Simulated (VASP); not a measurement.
Here is a VASP 6.6.1 calculation.

Contents of INCAR:

```
PREC = Accurate ; ENCUT = 520
EDIFF = 1E-6 ; ISMEAR = 0
SIGMA = 0.1 ; LREAL = F
LASPH = T ; NELM = 80
ALGO = Normal ; ISIF = 2
LWAVE = F ; LCHARG = F
GGA = PE ; NBANDS = 26
```

File KPOINTS:

```
Automatic mesh
0
Gamma
  6 6 6
```

POSCAR

```
CdS
1.0
    0.0000000000      3.7772801864      6.4037969361
    1.9450149862      0.0000000000      6.4037969361
    1.9450149862      3.7772801864      0.0000000000
Cd S
2 2
Direct
    0.9324562262      0.9324562262      0.5675437738
    0.6824562262      0.6824562262      0.3175437738
    0.3175437738      0.3175437738      0.6824562262
    0.5675437738      0.5675437738      0.9324562262
```

Potentials or basis: VASP PAW PBE potentials, release 64 (Cd, S).

Run with:

```bash
$ cat potpaw_PBE.64/Cd/POTCAR potpaw_PBE.64/S/POTCAR > POTCAR
$ mpirun -np 1 vasp_std > vasp.out
```

Q: Estimate the band gap on the k mesh.

A: 0.74 eV.

Q: Estimate the pressure.

A: 0.3 GPa.

Stress tensor (GPa, compression positive):
```
0.18 0.00 0.00
0.00 0.30 0.00
0.00 0.00 0.35
```

Caveat: semilocal functionals underestimate gaps, and a narrow one can read as zero.

The PBE single point behind this (4 atoms in its input) needed 1.8 min of wall time on one MPI rank of Intel Xeon 6975P-C (Granite Rapids). The host was shared, so the time is rough.
